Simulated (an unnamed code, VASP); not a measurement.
One calculation of InSe, two programs

File INCAR:

```
SYSTEM = InSe
  PREC = Accurate
  ENCUT = 520
  EDIFF = 1E-7
  ISMEAR = 0
  SIGMA = 0.03
  LREAL = .False.
  LASPH = .True.
  NELM = 60
  ALGO = Normal
  ISIF = 2
  LWAVE = .False.
  LCHARG = .True.
  GGA = PS
  LELF = .True.
  LVHAR = .True.
  NBANDS = 27
```

File KPOINTS:

```
regular mesh
0
Gamma
  12 12 12
  0 0 0
```

POSCAR

```
InSe
1.0
    1.9199996643      1.1085123230      8.3166700000
   -1.9199996643      1.1085123230      8.3166700000
    0.0000000000     -2.2170246461      8.3166700000
In Se
2 2
Direct
    0.0000000000      0.0000000000      0.0000000000
    0.1122000000      0.1122000000      0.1122000000
    0.6155000000      0.6155000000      0.6155000000
    0.8300000000      0.8300000000      0.8300000000
```

Input for the unnamed code:

```yaml
crystal:
  lattice:
    - [1.9199996643, 1.108512323, 8.31667]
    - [-1.9199996643, 1.108512323, 8.31667]
    - [0.0, -2.2170246461, 8.31667]
  atoms:
    - { symbol: In, position: [0.0, 0.0, 0.0] }
    - { symbol: In, position: [0.1122, 0.1122, 0.1122] }
    - { symbol: Se, position: [0.6155, 0.6155, 0.6155] }
    - { symbol: Se, position: [0.83, 0.83, 0.83] }
basis:
  ecutwfc: 420
kpoints:
  mp_grid: { grid: [12, 12, 12] }
hamiltonian:
  xc: pbesol
scf:
  occupations: { method: gaussian, width: 0.03 }
output:
  forces: true
  stress: true
  eigenvalues: true
```

Change from the starting cell: strain -0.040 along x and y, +0.000 along z, atoms carried along.

Alike in both runs: task single point; functional PBEsol; k mesh 12 × 12 × 12; occupations gaussian, width 0.03 eV; no spin polarisation.

|  | VASP | unnamed code |
| --- | --- | --- |
| version | VASP 6.6.1 | unnamed code |
| potentials or method | VASP PAW PBE potentials, release 64 (In_d, Se) | scalar-relativistic, plane waves, PAW |
| plane-wave cutoff (eV) | 520 | 420 |
| valence electrons in the cell | 38 | 58 |

The unnamed code gave:

| Property | Result |
| --- | --- |
| gap on the k mesh at the Fermi level (eV) | 0.79 |
| least direct gap on the mesh (eV) | 0.79 |
| pressure (GPa) | 5.6 |
| traceless stress, the component that is largest in VASP (GPa) | -2.70 |
| rms of the force components (eV/Å) | 0.469 |

Q: Estimate VASP's values.

A: gap on the k mesh at the Fermi level (eV): 0.78; least direct gap on the mesh (eV): 0.78; pressure (GPa): 5.7; traceless stress, the component that is largest in VASP (GPa): -2.71; rms of the force components (eV/Å): 0.483.

VASP's potentials were made for PBE, not for PBEsol. Atom by atom the forces differ by 0.014 eV/Å (rms over components). VASP's potentials hold 38 valence electrons a cell and the unnamed code's 58, so a difference there can come from the potentials and not from the codes.

Cost of the runs:

|  | unnamed code | VASP |
| --- | --- | --- |
| wall time | 31 s | not given |
| run on | 1 thread | 1 core |
| processor | Intel Xeon 6975P-C (Granite Rapids) | virtual AMD Turin |
| launch command | `dft run input.yaml --threads 1 --pin off --max-ram 2560MiB --backend cpu --events-out ev --progress --plain --runs-dir out` | `mpirun -np 1 vasp_std > vasp.out` |

Each run was timed once on a shared host, so it is rough. A run may also have computed things that aren't shown. The unnamed code was a development build.
